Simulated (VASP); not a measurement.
Write the native input for VASP 6.6.1 that does the following.

- Task: single point
- Functional: PBE
- Potentials or basis: VASP PAW PBE potentials, release 64 (Ta_pv, N)
- Cutoff: 600 eV
- k mesh: 12 × 12 × 12
- Occupations: methfessel-paxton, width 0.1 eV
- Spin: no spin polarisation
- Dipole correction: no
- Further INCAR settings: ALGO = Normal; EDIFF = 1e-06; NBANDS = 15

The structure of TaN lies in POSCAR:

```
TaN
1.0
    0.0000000000      2.1790000000      2.1790000000
    2.1790000000      0.0000000000      2.1790000000
    2.1790000000      2.1790000000      0.0000000000
Ta N
1 1
Direct
    0.5000000000      0.5000000000      0.5000000000
    0.0000000000      0.0000000000      0.0000000000
```

One way to write it, as run:

INCAR

```
PREC = Accurate ; ENCUT = 600
EDIFF = 1E-6 ; ISMEAR = 1
SIGMA = 0.1 ; LREAL = False
LASPH = True ; NELM = 120
ALGO = Normal ; ISIF = 2
LWAVE = False ; LCHARG = False
GGA = PE ; NBANDS = 15
GGA_COMPAT = False
```

KPOINTS

```
Automatic mesh
0
Gamma
  12 12 12
```

Potentials or basis: VASP PAW PBE potentials, release 64 (Ta_pv, N).

Run with:

```console
$ cat potpaw_PBE.64/Ta_pv/POTCAR potpaw_PBE.64/N/POTCAR > POTCAR
$ mpirun -np 1 vasp_std > vasp.out
```

Results of the run:

```json
{
  "Pressure": "15.4 GPa",
  "Band gap on the k mesh": "zero (bands 8 and 9 overlap by 4.17 eV)"
}
```

Caveat: the cell stands under pressure; spin-orbit coupling is left out, which moves the levels of the heavy elements.

Run time: 29 s on 1 thread of Intel Xeon 8481C, on a shared host, peak memory 0.18 GiB.
